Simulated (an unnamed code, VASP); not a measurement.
# P in VASP and in the unnamed code

The input INCAR:

```
  ALGO = Normal
  EDIFF = 1E-6
  ENCUT = 520
  GGA = PS
  ISIF = 2
  ISMEAR = 0
  LASPH = T
  LCHARG = T
  LELF = T
  LREAL = F
  LVHAR = T
  LWAVE = F
  NBANDS = 18
  NELM = 100
  PREC = Accurate
  SIGMA = 0.05
```

File KPOINTS:

```
k-points
0
Gamma
  8 1 6
```

Contents of POSCAR:

```
P
1.0
    3.1858360886      0.0000000000      0.0000000000
    0.0000000000     33.8285046583      0.0000000000
    0.0000000000      0.0000000000      4.4369100789
P
4
Direct
    0.0000000000      0.9696876236      0.5826201292
    0.0000000000      0.0303123764      0.4173798708
    0.5000000000      0.0303123764      0.0826201292
    0.5000000000      0.9696876236      0.9173798708
```

Input for the unnamed code:

```yaml
crystal:
  lattice:
    - [3.1858360886, 0.0, 0.0]
    - [0.0, 33.8285046583, 0.0]
    - [0.0, 0.0, 4.4369100789]
  atoms:
    - { symbol: P, position: [0.0, 0.9696876236, 0.5826201292] }
    - { symbol: P, position: [0.0, 0.0303123764, 0.4173798708] }
    - { symbol: P, position: [0.5, 0.0303123764, 0.0826201292] }
    - { symbol: P, position: [0.5, 0.9696876236, 0.9173798708] }
basis:
  ecutwfc: 420
kpoints:
  mp_grid: { grid: [8, 1, 6] }
hamiltonian:
  xc: pbesol
scf:
  occupations: { method: gaussian, width: 0.05 }
output:
  forces: true
  stress: true
  eigenvalues: true
```

Change from the starting cell: strain -0.0300 x Voigt [1, 1, 0, 0, 0, 0], atoms carried along.

Alike in both runs: task single point; functional PBEsol; k mesh 8 × 1 × 6; occupations gaussian, width 0.05 eV; no spin polarisation.

|  | VASP | unnamed code |
| --- | --- | --- |
| version | VASP 6.6.1 | unnamed code |
| potentials or method | VASP PAW PBE potentials, release 64 (P) | scalar-relativistic, plane waves, PAW |
| plane-wave cutoff (eV) | 520 | 420 |
| valence electrons in the cell | 20 | 20 |

|  | VASP | unnamed code | unnamed code less VASP |
| --- | --- | --- | --- |
| gap on the k mesh at the Fermi level (eV) | 0.84 | 0.82 | -0.021 |
| least direct gap on the mesh (eV) | 0.85 | 0.84 | -0.016 |
| rms of the force components (eV/Å) | 0.355 | 0.367 | +0.0127 |

VASP's potentials were made for PBE, not for PBEsol. Atom by atom the forces differ by 0.014 eV/Å (rms over components).

Time and hardware:

|  | VASP | unnamed code |
| --- | --- | --- |
| wall time | not given | 6.4 s |
| run on | 1 core | 1 thread |
| processor | AMD EPYC 7R43 (Zen 3) | Intel Xeon Platinum 8488C (Sapphire Rapids) |
| launch command | `mpirun -np 1 vasp_std > vasp.out` | `dft run input.yaml --threads 1 --pin off --max-ram 2560MiB --backend cpu --events-out ev --progress --plain --runs-dir out` |

Each run was timed once on a shared host, so it is rough. A run may also have computed things that aren't shown. The unnamed code was a development build. These times show the scale of the cost.
